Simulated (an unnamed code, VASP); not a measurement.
HgTe in VASP and in the unnamed code

```
CELL_PARAMETERS angstrom
0.00000 3.28761 3.28761
3.28761 0.00000 3.28761
3.28761 3.28761 0.00000
ATOMIC_POSITIONS crystal
Hg 0.00000 0.00000 0.00000
Te 0.25000 0.25000 0.25000
```

Alike in both runs: functional r2SCAN; k mesh 12 × 12 × 12; occupations gaussian, width 0.1 eV; no spin polarisation.

The unnamed code relaxed the structure, and its values are those at the end. VASP's run is a single point on that final structure, the one shown.

```csv
,VASP,unnamed code
version,VASP 6.6.1,unnamed code
potentials or method,"VASP PAW PBE potentials, release 64 (Hg, Te)","scalar-relativistic, plane waves, PAW"
plane-wave cutoff (eV),550,500
valence electrons in the cell,18,36
```

|  | VASP | unnamed code | unnamed code less VASP |
| --- | --- | --- | --- |
| gap on the k mesh at the Fermi level (eV) | none | none | - |
| pressure (GPa) | 0.0 | 0.0 | -0.06 |

VASP's potentials were made for PBE, not for r2SCAN. A gap of «none» marks a metal or a gap that the smearing closes. With one functional, cell and mesh, what is left measures potentials, basis and numerics. VASP's potentials hold 18 valence electrons a cell and the unnamed code's 36, so a difference there can come from the potentials and not from the codes.

Neither program's run includes spin-orbit coupling.

Cost of the runs:

|  | VASP | unnamed code |
| --- | --- | --- |
| wall time | not given | 28 s |
| run on | 1 core | 2 threads |
| processor | virtual AMD Turin | Arm Neoverse V2 |
| launch command | `mpirun -np 1 vasp_std > vasp.out` | `dft run input.yaml --threads 2 --pin off --max-ram 5120MiB --backend cpu --events-out ev --progress --plain --runs-dir out` |

Each run was timed once on a shared host, so it is rough. The unnamed code's time covers its whole relaxation, of 2 steps. The unnamed code was a development build.
